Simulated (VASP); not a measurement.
A run of VASP 6.6.1:

Contents of INCAR:

```
PREC = Accurate
ENCUT = 600
EDIFF = 1E-6
ISMEAR = 0
SIGMA = 0.02
LREAL = False
LASPH = True
NELM = 120
ALGO = Normal
ISIF = 2
LWAVE = False
LCHARG = True
GGA = CA
LELF = True
LVHAR = True
NBANDS = 16
GGA_COMPAT = False
```

Contents of KPOINTS:

```
Automatic mesh
0
Gamma
  9 9 6
```

POSCAR

```
AlN
1.0
    3.0887664416      0.0000000000      0.0000000000
   -1.5443832208      2.6749502048      0.0000000000
    0.0000000000      0.0000000000      4.9433279103
Al N
2 2
Direct
    0.6666666667      0.3333333333      0.4990085923
    0.3333333333      0.6666666667      0.9990085923
    0.6666666667      0.3333333333      0.8809914077
    0.3333333333      0.6666666667      0.3809914077
```

Potentials or basis: VASP PAW LDA potentials, release 64 (Al, N).

Run with:

```bash
$ cat potpaw_LDA.64/Al/POTCAR potpaw_LDA.64/N/POTCAR > POTCAR
$ mpirun -np 1 vasp_std > vasp.out
```

Hardware: 1 thread of Intel Xeon 8481C, on a shared host.

Question: How long does it take, and how much memory?

Answer: It took 47 s on 1 thread of Intel Xeon 8481C (shared host), peak memory 0.17 GiB. Counts: scf iterations 12, k points 48.
